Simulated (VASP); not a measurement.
Wanted: the native input for a VASP 6.6.1 run.

| Quantity | Value |
| --- | --- |
| Task | single point |
| Functional | PBE |
| Potentials or basis | VASP PAW PBE potentials, release 64 (Ir, Rh_pv) |
| Cutoff | 500 eV |
| k mesh | 12 × 12 × 1 |
| Occupations | gaussian, width 0.2 eV |
| Spin | no spin polarisation |
| Dipole correction | no |
| Second try | not_converged |
| Further INCAR settings | ALGO = All; EDIFF = 1e-06; NBANDS = 74 |

The structure of Ir2Rh3 lies in POSCAR:

```
Ir2Rh3
1.0
    2.7305360256      0.0004277223      0.0008503236
   -1.3649079666      2.3652783197     -0.0006696549
    0.0049953141     -0.0015958589     22.1246144964
Ir Rh
4 6
Direct
    0.3311869986      0.6661721010      0.0000053431
    0.6660876723      0.3329971651      0.2996322108
    0.6687836790      0.3339610613      0.4999918271
    0.6684623397      0.3338126361      0.7003647031
    0.3344086578      0.6671814404      0.7997440849
    0.3312970199      0.6657861936      0.2002577004
    0.3344433081      0.6670926116      0.3998867513
    0.3356181379      0.6674046535      0.6001088230
    0.6658300770      0.3332558351      0.9005022527
    0.6638821098      0.3323363021      0.0995063037
```

These files were run (other wordings do the same):

INCAR

```
SYSTEM = Ir2Rh3
PREC = Accurate ; ENCUT = 500
EDIFF = 1E-6 ; ISMEAR = 0
SIGMA = 0.2 ; LREAL = .FALSE.
LASPH = .TRUE. ; NELM = 300
ALGO = All ; ISIF = 2
LWAVE = .FALSE. ; LCHARG = .FALSE.
GGA = PE ; NBANDS = 74
GGA_COMPAT = .FALSE. ; ISEARCH = 1
KPAR = 4
```

KPOINTS

```
regular mesh
0
G
  12 12 1
  0 0 0
```

Potentials or basis: VASP PAW PBE potentials, release 64 (Ir, Rh_pv).

Launch:

```bash
$ cat potpaw_PBE.64/Ir/POTCAR potpaw_PBE.64/Rh_pv/POTCAR > POTCAR
$ mpirun -np 4 vasp_std > vasp.out
```

Results of the run:

```
Pressure               : 0.3 GPa
Largest force          : 0.022 eV/Å
Band gap on the k mesh : zero (bands 63 and 64 overlap by 2.13 eV)
```

Caveat: spin-orbit coupling is left out, which moves the levels of the heavy elements.

Run time: 41 min on 4 MPI ranks on Intel(R) Xeon(R) Platinum 8375C CPU @ 2.90GHz (Ice Lake), on a shared host, peak memory 1.3 GiB a rank.
